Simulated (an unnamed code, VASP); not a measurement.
# HfGe: VASP beside the unnamed code

INCAR

```
SYSTEM = HfGe
PREC     = Accurate       ! precision mode
ENCUT    = 500            ! plane-wave cutoff, eV
EDIFF    = 1E-6           ! SCF threshold, eV
ISMEAR   = -1             ! smearing method
SIGMA    = 0.05           ! smearing width, eV
LREAL    = .False.        ! projectors in reciprocal space
LASPH    = .True.         ! aspherical terms in the spheres
NELM     = 120            ! most SCF steps
ALGO     = Normal         ! electronic algorithm
ISIF     = 2              ! what is computed and relaxed
LWAVE    = .False.        ! write WAVECAR
LCHARG   = .True.         ! write CHGCAR
GGA      = PS             ! functional
LELF     = .True.         ! ELF
LVHAR    = .True.       
NBANDS   = 19             ! bands
GGA_COMPAT= .False.
```

KPOINTS

```
Automatic mesh
0
Gamma
  13 13 13
  0 0 0
```

File POSCAR:

```
HfGe
1.0
    2.7101178481      0.0000000000      0.0000000000
    0.0000000000      2.7101178481      0.0000000000
    0.0000000000      0.0000000000      2.7101178481
Hf Ge
1 1
Direct
    0.0000000000      0.0000000000      0.0000000000
    0.5000000000      0.5000000000      0.5000000000
```

Input for the unnamed code:

```yaml
crystal:
  lattice:
    - [2.7101178481, 0.0, 0.0]
    - [0.0, 2.7101178481, 0.0]
    - [0.0, 0.0, 2.7101178481]
  atoms:
    - { symbol: Hf, position: [0.0, 0.0, 0.0] }
    - { symbol: Ge, position: [0.5, 0.5, 0.5] }
kpoints:
  mp_grid: { grid: [13, 13, 13] }
scf:
  occupations: { method: fermi_dirac, width: 0.05 }
hamiltonian:
  xc: pbesol
  pseudopotentials: { kind: all_electron, lapw: { basis_error: 0.001 } }
output:
  forces: true
  stress: true
  eigenvalues: true
  populations: true
```

Change from the starting cell: volume scaled by 0.55, LAPW.

Alike in both runs: task single point; functional PBEsol; k mesh 13 × 13 × 13; occupations fermi-dirac, width 0.05 eV; no spin polarisation.

```csv
,VASP,unnamed code
version,VASP 6.6.1,unnamed code
potentials or method,"VASP PAW PBE potentials, release 64 (Hf_pv, Ge_d), cutoff 500 eV","all-electron LAPW, scalar-relativistic"
```

```csv
,VASP,unnamed code,unnamed code less VASP
pressure (GPa),254.5,252.0,-2.49
```

VASP's potentials were made for PBE, not for PBEsol. Both programs put the cell under a high pressure, so it lies far from rest at this level. The unnamed code ran all-electron here, and VASP with PAW potentials.

Spin-orbit coupling is off throughout. Noted on VASP's run: the cell as given lies far from equilibrium.

How long it took:

- unnamed code: 43 s of wall time on 1 thread of an Arm Neoverse V1, started by `dft run input.yaml --threads 1 --pin off --max-ram 2048MiB --backend cpu --events-out ev --progress --plain --runs-dir out`.

Each time is that of a single run on a host shared with other jobs, which can slow it. A run may also have computed things that aren't shown. The unnamed code was a development build. These times show the scale of the cost.
